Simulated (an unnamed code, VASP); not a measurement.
## One calculation of P, two programs

File INCAR:

```
ALGO = Normal ; EDIFF = 1E-6
ENCUT = 500 ; GGA = PE
GGA_COMPAT = F ; ISIF = 2
ISMEAR = 0 ; LASPH = T
LCHARG = T ; LELF = T
LREAL = F ; LVHAR = T
LWAVE = F ; NBANDS = 12
NELM = 120 ; PREC = Accurate
SIGMA = 0.1
```

Contents of KPOINTS:

```
k-points
0
Gamma
  3 3 4
```

POSCAR

```
P
1.0
    6.0878881600      0.0000000000      0.0000000000
    0.0000000000      6.0878881600      0.0000000000
    0.0000000000      0.0000000000      4.4106663000
P
2
Direct
    0.7500000000      0.2500000000      0.0000000000
    0.2500000000      0.7500000000      0.0000000000
```

Input for the unnamed code:

```yaml
crystal:
  lattice:
    - [6.08788816, 0.0, 0.0]
    - [0.0, 6.08788816, 0.0]
    - [0.0, 0.0, 4.4106663]
  atoms:
    - { symbol: P, position: [0.75, 0.25, 0.0] }
    - { symbol: P, position: [0.25, 0.75, 0.0] }
  symmetry: { tolerance: 0.0003 }
kpoints:
  mp_grid: { grid: [3, 3, 4], shift: [0, 0, 0] }
magnetization:
  spin_polarized: false
scf:
  occupations: { method: gaussian, width: 0.1 }
  eigensolver: { kind: davidson }
hamiltonian:
  pseudopotentials: { kind: paw }
  xc: pbe
basis:
  ecutwfc: "44.1 Ry"
output:
  forces: true
  stress: true
  eigenvalues: true
```

Alike in both runs: task single point; functional PBE; k mesh 3 × 3 × 4; occupations gaussian, width 0.1 eV; no spin polarisation.

|  | VASP | unnamed code |
| --- | --- | --- |
| version | VASP 6.6.1 | unnamed code |
| potentials or method | VASP PAW PBE potentials, release 64 (P) | PAW plane waves |
| plane-wave cutoff (eV) | 500 | 600 |
| valence electrons in the cell | 10 | 10 |

|  | VASP | unnamed code | unnamed code less VASP |
| --- | --- | --- | --- |
| gap on the k mesh at the Fermi level (eV) | none | none | - |
| pressure (GPa) | -3.4 | -3.4 | +0.01 |
| traceless stress, the component that is largest in VASP (GPa) | 0.93 | 0.93 | 0.000 |

A gap of «none» marks a metal or a gap that the smearing closes. The functional is the same, so the differences come from potentials, cutoffs and numerics.

Time and hardware:

- unnamed code: 1.6 s of wall time on 1 thread of an Intel Xeon 6975P-C (Granite Rapids), started by `dft run input.yaml --threads 1 --pin off --max-ram 2560MiB --backend cpu --events-out ev --progress --plain --runs-dir out`.

Each time is that of a single run on a host shared with other jobs, which can slow it. A time includes anything else that the run computed. The unnamed code was a development build. These times show the scale of the cost.
